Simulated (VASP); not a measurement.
# Ga2As2H in VASP: single point with PBE

Aim: the single point of Ga2As2H with PBE.

Program: VASP 6.6.1. These are calculated values, not measurements. Logs are shortened: lines on timing, memory, paths and dates and some standing lists are left out, and cuts for length are marked.

### Step 1. The cell of the first run

The cell holds a slab with vacuum, 5 atoms: a = 4.063 Å, b = 4.063 Å, c = 19.890 Å, α = 90.00°, β = 90.00°, γ = 90.00°.

### Step 2. Single point, PBE, collinear spin

INCAR reads:

```
SYSTEM = Ga2As2H
ALGO = Normal
DIPOL = 0.5 0.5 0.346
EDIFF = 1E-6
ENCUT = 520
GGA = PE
IDIPOL = 3
ISIF = 2
ISMEAR = 0
ISPIN = 2
LASPH = .TRUE.
LCHARG = .FALSE.
LDIPOL = .TRUE.
LORBIT = 11
LREAL = .FALSE.
LWAVE = .FALSE.
MAGMOM = 0 0 0 0 1
NBANDS = 30
NELM = 150
PREC = Accurate
SIGMA = 0.05
```

KPOINTS reads:

```
k-points
0
G
  7 7 1
  0 0 0
```

POSCAR reads:

```
Ga2As2H
1.0
    4.0629609257      0.0000000000      0.0000000000
    0.0000000000      4.0629609257      0.0000000000
    0.0000000000      0.0000000000     19.8904986560
As Ga H
2 2 1
Direct
    0.0000000000      0.5000000000      0.2011010417
    0.5000000000      0.0000000000      0.3511019680
    0.5000000000      0.5000000000      0.2733201266
    0.0000000000      0.0000000000      0.4218345051
    0.1250000000      0.2500000000      0.4809783089
```

Potentials or basis: VASP PAW PBE potentials, release 64 (As, Ga_d, H).

On the command line:

```
$ cat potpaw_PBE.64/As/POTCAR potpaw_PBE.64/Ga_d/POTCAR potpaw_PBE.64/H/POTCAR > POTCAR
$ mpirun -np 1 vasp_std > vasp.out
```

OUTCAR:

```text
SYSTEM = Ga2As2H
   EDIFF = 1E-6
   ENCUT = 520
   GGA = PE
   ISIF = 2
   ISMEAR = 0
   ISPIN = 2
   LASPH = .TRUE.
   LORBIT = 11
   LREAL = .FALSE.
   NELM = 150
   PREC = Accurate

 ion  position               nearest neighbor table
   1  0.000  0.500  0.201-   3 2.49   3 2.49
   2  0.500  0.000  0.351-   4 2.47   4 2.47   3 2.55   3 2.55
   3  0.500  0.500  0.273-   1 2.49   1 2.49   2 2.55   2 2.55
   4  0.000  0.000  0.422-   5 1.64   2 2.47   2 2.47
   5  0.125  0.250  0.481-   4 1.64

  LATTYP: Found a simple tetragonal cell.
 ALAT       =     4.0629609257
 C/A-ratio  =     4.8955673017

  Lattice vectors:

 A1 = (   4.0629609257,   0.0000000000,   0.0000000000)
 A2 = (   0.0000000000,   4.0629609257,   0.0000000000)
 A3 = (   0.0000000000,   0.0000000000,  19.8904986560)

Analysis of symmetry for initial positions (statically):
=====================================================================
 Subroutine PRICEL returns:
 Original cell was already a primitive cell.

 Routine SETGRP: Setting up the symmetry group for a
 simple tetragonal supercell.

 Subroutine GETGRP returns: Found  1 space group operations
 (whereof  1 operations were pure point group operations)
 out of a pool of 16 trial point group operations.

The static configuration has the point symmetry C_1 .

Analysis of symmetry for dynamics (positions and initial velocities):
=====================================================================
 Subroutine PRICEL returns:
 Original cell was already a primitive cell.

 Routine SETGRP: Setting up the symmetry group for a
 simple tetragonal supercell.

 Subroutine GETGRP returns: Found  1 space group operations
 (whereof  1 operations were pure point group operations)
 out of a pool of 16 trial point group operations.

The dynamic configuration has the point symmetry C_1 .

Analysis of structural, dynamic, and magnetic symmetry:
=====================================================================
 Subroutine PRICEL returns:
 Original cell was already a primitive cell.

 Routine SETGRP: Setting up the symmetry group for a
 simple tetragonal supercell.

 Subroutine GETGRP returns: Found  1 space group operations
 (whereof  1 operations were pure point group operations)
 out of a pool of 16 trial point group operations.

The overall configuration has the point symmetry C_1 .

 Subroutine INISYM returns: Found  1 space group operations
 (whereof  1 operations are pure point group operations),
[... 141 lines left out ...]

 number of electron      37.0000035 magnetization       0.1428740

 dipolmoment           0.000000      0.000000     -0.108473 electrons x Angstroem

 Free energy of the ion-electron system (eV)
  ---------------------------------------------------
  ext. energy  EPLUGINS =         0.00000000
  ---------------------------------------------------
  free energy    TOTEN  =       -17.26938932 eV

  energy without entropy =      -17.26648942  energy(sigma->0) =      -17.26793937

 E-fermi :  -2.6244     XC(G=0):  -3.6757

 val. band max:       -2.6268399002   @ k =   0.2857   0.2857   0.0000
 cond. band min:      -2.6240998647   @ k =  -0.2857   0.2857   0.0000
 fundamental gap:      0.0027400355
 Fermi energy:        -2.6244015621

 spin component 1

 k-point     1 :       0.0000    0.0000    0.0000
  band No.  band energies     occupation
      1     -17.6487      1.00000
      2     -17.5874      1.00000
      3     -17.5498      1.00000
      4     -17.4766      1.00000
      5     -17.4222      1.00000
      6     -16.8489      1.00000
[... 781 lines left out ...]
     29       5.5320      0.00000
     30       5.7346      0.00000

 [... further k-points ...]

 spin component 2

 k-point     1 :       0.0000    0.0000    0.0000
  band No.  band energies     occupation
      1     -17.6487      1.00000
      2     -17.5872      1.00000
      3     -17.5500      1.00000
      4     -17.4760      1.00000
      5     -17.4217      1.00000
      6     -16.8490      1.00000
[... 781 lines left out ...]
     29       5.5540      0.00000
     30       5.7452      0.00000

 [... further k-points ...]

------------------------ aborting loop because EDIFF is reached ----------------------------------------

 vacuum level on the upper side and lower side of the slab       (xc-potential included)        -0.579         0.578

  FORCE on cell =-STRESS in cart. coord.  units (eV):
  Direction    XX          YY          ZZ          XY          YZ          ZX
  --------------------------------------------------------------------------------------
  -------------------------------------------------------------------------------------
  Total       -1.8569607     -2.5292865     -0.8457895     -0.6008179      0.3851784     -1.2491764
  in kB       -9.0611293    -12.3417759     -4.1270709     -2.9317199      1.8794968     -6.0954168
  external PRESSURE =      -8.5099920 kB  Pullay stress =       0.0000000 kB

 VOLUME and BASIS-vectors are now :
 -----------------------------------------------------------------------------
  energy-cutoff  :      520.00
  volume of cell :      328.35
      direct lattice vectors                 reciprocal lattice vectors
     4.062960926  0.000000000  0.000000000     0.246125921  0.000000000  0.000000000
     0.000000000  4.062960926  0.000000000     0.000000000  0.246125921  0.000000000
     0.000000000  0.000000000 19.890498656     0.000000000  0.000000000  0.050275260

 POSITION                                       TOTAL-FORCE (eV/Angst)
 -----------------------------------------------------------------------------------
      0.00000      2.03148      4.00000         0.047986     -0.145523      0.251619
      2.03148      0.00000      6.98359         0.054965     -0.759452      0.238722
      2.03148      2.03148      5.43647         0.102721      0.304179     -0.207250
      0.00000      0.00000      8.39050         0.353186      0.960655     -0.277522
      0.50787      1.01574      9.56690        -0.558857     -0.359859     -0.005569
 -----------------------------------------------------------------------------------
    total drift:                               -0.000029     -0.000014     -0.000372

  FREE ENERGIE OF THE ION-ELECTRON SYSTEM (eV)
  ---------------------------------------------------
  free  energy   TOTEN  =       -17.2693893186 eV

  energy  without entropy=      -17.2664894178  energy(sigma->0) =      -17.26793937

 vacuum level on the upper side and lower side of the slab         1.969         3.156

 total charge

# of ion       s       p       d       tot
------------------------------------------
    1        1.290   1.344   0.016   2.650
    2        1.231   1.517   0.028   2.776
    3        0.905   0.715   9.977  11.597
    4        0.938   0.679   9.968  11.585
    5        0.509   0.008   0.000   0.517
--------------------------------------------------
tot          4.873   4.262  19.989  29.125

 magnetization (x)

# of ion       s       p       d       tot
------------------------------------------
    1        0.002   0.055   0.000   0.056
    2        0.000   0.003   0.000   0.004
    3       -0.002  -0.002   0.001  -0.002
    4       -0.000   0.001   0.000   0.001
    5        0.001  -0.000   0.000   0.001
--------------------------------------------------
tot          0.000   0.057   0.002   0.059
```

OSZICAR:

```text
N       E                     dE             d eps       ncg     rms          rms(c)
DAV:   1     0.217741589657E+03    0.21774E+03   -0.15558E+04  3192   0.109E+03
DAV:   2     0.982234860461E+01   -0.20792E+03   -0.20021E+03  3438   0.255E+02
DAV:   3    -0.153428390317E+02   -0.25165E+02   -0.24923E+02  3824   0.919E+01
[... 16 lines left out ...]
DAV:  20    -0.172692793177E+02   -0.20759E-03   -0.29201E-05  3148   0.139E-02    0.229E-03
DAV:  21    -0.172693396524E+02   -0.60335E-04   -0.65416E-06  2990   0.769E-03    0.151E-03
DAV:  22    -0.172693693666E+02   -0.29714E-04   -0.35474E-06  3088   0.599E-03    0.880E-04
DAV:  23    -0.172693842725E+02   -0.14906E-04   -0.15030E-06  2870   0.448E-03    0.568E-04
DAV:  24    -0.172693885283E+02   -0.42557E-05   -0.69177E-07  2746   0.333E-03    0.364E-04
DAV:  25    -0.172693893186E+02   -0.79035E-06   -0.23821E-07  2580   0.230E-03
   1 F= -.17269389E+02 E0= -.17267939E+02  d E =-.289990E-02  mag=     0.1429
```

Run time: 20 min. Hardware: 1 thread of Intel Xeon 8259CL, shared host; peak memory 0.69 GiB.

Results:

```yaml
Free_energy: -17.2694 eV
Largest_force: 1.060 eV/Å
Net_moment: 0.14 μB per cell
Site_moments: As +0.06, +0.00; Ga -0.00, +0.00; H +0.00 μB
Valence_electrons_inside_the_program's_atomic_spheres: As 2.65, 2.78; Ga 11.60, 11.59; H 0.52
```

Forces on the atoms (eV/Å):
```
As   0.048 -0.146  0.252
As   0.055 -0.759  0.239
Ga   0.103  0.304 -0.207
Ga   0.353  0.961 -0.278
H   -0.559 -0.360 -0.006
```

Levels at points of the mesh, in eV from the Fermi level:
Spin up:
```csv
k point,band 15,band 16,band 17,band 18,band 19,band 20,band 21,band 22,band 23,band 24
"(0.00, 0.00, 0.00)",-1.70,-1.40,-0.60,-0.23,0.86,1.64,2.27,2.88,3.21,4.37
```
Spin down:
```tsv
k point	band 14	band 15	band 16	band 17	band 18	band 19	band 20	band 21	band 22	band 23
(0.00, 0.00, 0.00)	-3.41	-1.69	-1.39	-0.58	-0.20	1.01	1.66	2.29	2.88	3.23
```
